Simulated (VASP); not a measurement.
Write the native input for VASP 6.6.1 that does the following.

* Task: single point
* Functional: PBE
* Potentials or basis: VASP PAW PBE potentials, release 64 (Tl_d, Br)
* Cutoff: 400 eV
* k mesh: 4 × 4 × 2
* Occupations: methfessel-paxton, width 0.0634 eV
* Spin: no spin polarisation
* Dipole correction: no
* Further INCAR settings: ALGO = Normal; EDIFF = 1e-06; NBANDS = 28; NELMDL = -8

The structure of TlBr lies in POSCAR:

```
TlBr
1.0
    3.9800000000      0.0000000000      0.0000000000
    0.0000000000      3.9800000000      0.0000000000
    0.0000000000      0.0000000000      9.9600000000
Tl Br
2 2
Direct
    0.0000000000      0.0000000000      0.0000000000
    0.0000000000      0.0000000000      0.3995983936
    0.5000000000      0.5000000000      0.1997991968
    0.5000000000      0.5000000000      0.5993975904
```

These files were run (other wordings do the same):

INCAR

```
SYSTEM = TlBr
PREC = Accurate
ENCUT = 400
EDIFF = 1E-6
ISMEAR = 1
SIGMA = 0.0634
LREAL = .False.
LASPH = .True.
NELM = 120
ALGO = Normal
ISIF = 2
LWAVE = .False.
LCHARG = .True.
GGA = PE
LELF = .True.
LVHAR = .True.
NBANDS = 28
GGA_COMPAT = .False.
NELMDL = -8
```

KPOINTS

```
regular mesh
0
Gamma
  4 4 2
  0 0 0
```

Potentials or basis: VASP PAW PBE potentials, release 64 (Tl_d, Br).

Launch:

```sh
$ cat potpaw_PBE.64/Tl_d/POTCAR potpaw_PBE.64/Br/POTCAR > POTCAR
$ mpirun -np 1 vasp_std > vasp.out
```

Results of the run:

| Item | Value |
| --- | --- |
| Largest force | 1.070 eV/Å |
| Band gap on the k mesh | 0.49 eV |

Caveat: spin-orbit coupling is left out, which moves the levels of the heavy elements.

It took 110 s on 1 thread of Intel Xeon 8259CL, on a shared host, peak memory 0.22 GiB.
